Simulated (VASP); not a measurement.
# FeCo3 (P1) in VASP: further runs

FeCo3 is run at these levels: PBEsol; tasks: single point.

All numbers are computed with VASP 6.6.1; they aren't measurements. Logs are shortened: lines on timing, memory, paths and dates and some standing lists are left out, and cuts for length are marked.

**1. The cell of the first run**

The typed cell holds 4 atoms: a = 3.572 Å, b = 3.569 Å, c = 3.508 Å, α = 90.75°, β = 90.58°, γ = 90.88°.

**2. Single point, PBEsol, collinear spin, ferromagnetic start**

Contents of INCAR:

```
PREC = Accurate
ENCUT = 520
EDIFF = 1E-7
ISMEAR = 0
SIGMA = 0.1
LREAL = False
LASPH = True
NELM = 150
ALGO = Normal
ISIF = 2
LWAVE = False
LCHARG = False
ISPIN = 2
MAGMOM = 2.62 1.76 1.76 1.72
LORBIT = 11
LMAXMIX = 4
GGA = PS
NBANDS = 30
```

Contents of KPOINTS:

```
regular mesh
0
Gamma
  1 1 1
```

Contents of POSCAR:

```
FeCo3
1.0
    3.5721540735     -0.0275255438     -0.0181245131
   -0.0275255438      3.5689489459     -0.0232513138
   -0.0181245131     -0.0232513138      3.5075469810
Fe Co
1 3
Direct
    0.0260725471      0.0326027914     -0.0477834004
    0.4579454134      0.4883795985     -0.0513251958
    0.5097400828     -0.0474838799      0.5185504739
    0.0107045508      0.4478103975      0.4990532067
```

Potentials or basis: VASP PAW PBE potentials, release 64 (Fe, Co).

Started as:

```sh
> cat potpaw_PBE.64/Fe/POTCAR potpaw_PBE.64/Co/POTCAR > POTCAR
> mpirun -np 1 vasp_gam > vasp.out
```

OUTCAR:

```text
PREC = Accurate
   ENCUT = 520
   EDIFF = 1E-7
   ISMEAR = 0
   LREAL = False
   LASPH = True
   NELM = 150
   ISIF = 2
   ISPIN = 2
   LORBIT = 11
   GGA = PS

 ion  position               nearest neighbor table
   1  0.026  0.033  0.952-   4 2.19   2 2.22   3 2.33   3 2.39   4 2.41   2 2.50   4 2.61   2 2.62
                             3 2.64   3 2.74   2 2.79   4 2.85
   2  0.458  0.488  0.949-   1 2.22   4 2.24   3 2.26   3 2.43   1 2.50   4 2.52   4 2.54   3 2.58
                             1 2.62   4 2.75   1 2.79   3 2.79
   3  0.510  0.953  0.519-   2 2.26   1 2.33   1 2.39   2 2.43   4 2.50   4 2.51   4 2.53   4 2.56
                             2 2.58   1 2.64   1 2.74   2 2.79
   4  0.011  0.448  0.499-   1 2.19   2 2.24   1 2.41   3 2.50   3 2.51   2 2.52   3 2.53   2 2.54
                             3 2.56   1 2.61   2 2.75   1 2.85

  LATTYP: Found a triclinic cell.
 ALAT       =     3.5691308266
 B/A-ratio  =     1.4256839276
 C/A-ratio  =     1.7270327577
 COS(alpha) =     0.0004363679
 COS(beta)  =     0.5775686228
 COS(gamma) =     0.7122176705

  Lattice vectors:

 A1 = (   0.0275255438,  -3.5689489459,   0.0232513138)
 A2 = (   3.5996796173,  -3.5964744897,   0.0051268007)
 A3 = (  -3.5627530428,  -3.5646747159,   3.5489228079)

Analysis of symmetry for initial positions (statically):
=====================================================================
 Subroutine PRICEL returns:
 Original cell was already a primitive cell.

 Routine SETGRP: Setting up the symmetry group for a
 triclinic supercell.

 Subroutine GETGRP returns: Found  1 space group operations
 (whereof  1 operations were pure point group operations)
 out of a pool of  2 trial point group operations.

The static configuration has the point symmetry C_1 .

Analysis of symmetry for dynamics (positions and initial velocities):
=====================================================================
 Subroutine PRICEL returns:
 Original cell was already a primitive cell.

 Routine SETGRP: Setting up the symmetry group for a
 triclinic supercell.

 Subroutine GETGRP returns: Found  1 space group operations
 (whereof  1 operations were pure point group operations)
 out of a pool of  2 trial point group operations.

The dynamic configuration has the point symmetry C_1 .

Analysis of structural, dynamic, and magnetic symmetry:
=====================================================================
 Subroutine PRICEL returns:
 Original cell was already a primitive cell.

[... 113 lines left out ...]
   LHFCALC =     F    Hartree Fock is set to
   AEXX    =    0.0000 exact exchange contribution
   IVDW    =     0    specifies the selected vdW correction
   LEPSILON=     F    determine dielectric tensor
   LRPA    =     F    only Hartree local field effects (RPA)
 spin polarized calculation
 Gauss-broadening in eV      SIGMA  =   0.10
  energy-cutoff  :      520.00
  volume of cell :       44.71
 maximum number of plane-waves:       608
 NGX is ok and might be reduce to    28
   NGX = 13   NGY = 13   NGZ = 13

 number of electron      34.9999985 magnetization       7.0001174

 Free energy of the ion-electron system (eV)
  ---------------------------------------------------
  ext. energy  EPLUGINS =         0.00000000
  ---------------------------------------------------
  free energy    TOTEN  =       -28.12102671 eV

  energy without entropy =      -28.12099960  energy(sigma->0) =      -28.12101316

 E-fermi :  11.0169     XC(G=0): -13.1967

 val. band max:       10.7404994687   @ k =   0.0000   0.0000   0.0000
 cond. band min:      11.2933448327   @ k =   0.0000   0.0000   0.0000
 fundamental gap:      0.5528453640
 Fermi energy:        11.0169197174

 spin component 1

 k-point     1 :       0.0000    0.0000    0.0000
  band No.  band energies     occupation
      1       0.1923      1.00000
      2       4.3395      1.00000
      3       4.4391      1.00000
      4       4.6118      1.00000
      5       4.8367      1.00000
      6       5.0810      1.00000
[... 21 lines left out ...]
     28      23.4353      0.00000
     29      23.8364      0.00000
 Fermi energy:        11.0169197174

 spin component 2

 k-point     1 :       0.0000    0.0000    0.0000
  band No.  band energies     occupation
      1       0.0165      1.00000
      2       5.2120      1.00000
      3       5.3564      1.00000
      4       5.4580      1.00000
      5       6.3225      1.00000
      6       6.5322      1.00000
[... 21 lines left out ...]
     28      23.4279      0.00000
     29      23.8486      0.00000
 [bands above 29 left out]

------------------------ aborting loop because EDIFF is reached ----------------------------------------

  FORCE on cell =-STRESS in cart. coord.  units (eV):
  Direction    XX          YY          ZZ          XY          YZ          ZX
  --------------------------------------------------------------------------------------
  -------------------------------------------------------------------------------------
  Total        3.9870996      9.6119140     -1.3385509      1.9254678     -2.3766184      1.2797851
  in kB      142.8728918    344.4313099    -47.9653521     68.9968086    -85.1632452     45.8595514
  external PRESSURE =     146.4462832 kB  Pullay stress =       0.0000000 kB

 VOLUME and BASIS-vectors are now :
 -----------------------------------------------------------------------------
  energy-cutoff  :      520.00
  volume of cell :       44.71
      direct lattice vectors                 reciprocal lattice vectors
     3.572154074 -0.027525544 -0.018124513     0.279967257  0.002168768  0.001461049
    -0.027525544  3.568948946 -0.023251314     0.002168768  0.280223439  0.001868791
    -0.018124513 -0.023251314  3.507546981     0.001461049  0.001868791  0.285119469

 POSITION                                       TOTAL-FORCE (eV/Angst)
 -----------------------------------------------------------------------------------
      0.07498      0.09350      3.33871         0.147244      1.489020      0.253204
      1.60521      1.70834      3.30787        -2.306263      1.559165     -0.304052
      1.78525      3.37339      1.78745         2.838850     -1.857105      0.966184
      0.01687      1.58631      1.73985        -0.679831     -1.191080     -0.915336
 -----------------------------------------------------------------------------------
    total drift:                                0.000498     -0.000623      0.000122

  FREE ENERGIE OF THE ION-ELECTRON SYSTEM (eV)
  ---------------------------------------------------
  free  energy   TOTEN  =       -28.1210267099 eV

  energy  without entropy=      -28.1209996025  energy(sigma->0) =      -28.12101316

 total charge

# of ion       s       p       d       tot
------------------------------------------
    1        0.480   0.323   6.670   7.473
    2        0.482   0.321   7.647   8.450
    3        0.462   0.277   7.658   8.398
    4        0.476   0.306   7.656   8.439
--------------------------------------------------
tot          1.901   1.227  29.632  32.759

 magnetization (x)

# of ion       s       p       d       tot
------------------------------------------
    1       -0.010  -0.135   2.565   2.420
    2       -0.015  -0.144   1.748   1.589
    3       -0.012  -0.137   1.710   1.561
    4       -0.013  -0.139   1.779   1.627
--------------------------------------------------
tot         -0.050  -0.555   7.802   7.197
```

It took 10 s on 1 thread of Intel Xeon 6975P-C (Granite Rapids), shared host; peak memory 0.16 GiB.

What came out:

* Free energy: -28.1210 eV
* Pressure: 14.6 GPa
* Largest force: 3.527 eV/Å
* Net moment: 7.00 μB per cell
* Site moments: Fe +2.42; Co +1.59, +1.56, +1.63 μB
* Valence electrons inside the program's atomic spheres: Fe 7.47; Co 8.45, 8.40, 8.44

Forces in eV/Å, atoms in the order of the input:
```
Fe   0.147  1.489  0.253
Co  -2.306  1.559 -0.304
Co   2.839 -1.857  0.966
Co  -0.680 -1.191 -0.915
```

Caveat: the k points lie up to 1.79 Å⁻¹ apart; the PAW data sets were made with another functional, which shifts forces and pressure a little.

(Part 1 of 2 ends here.)
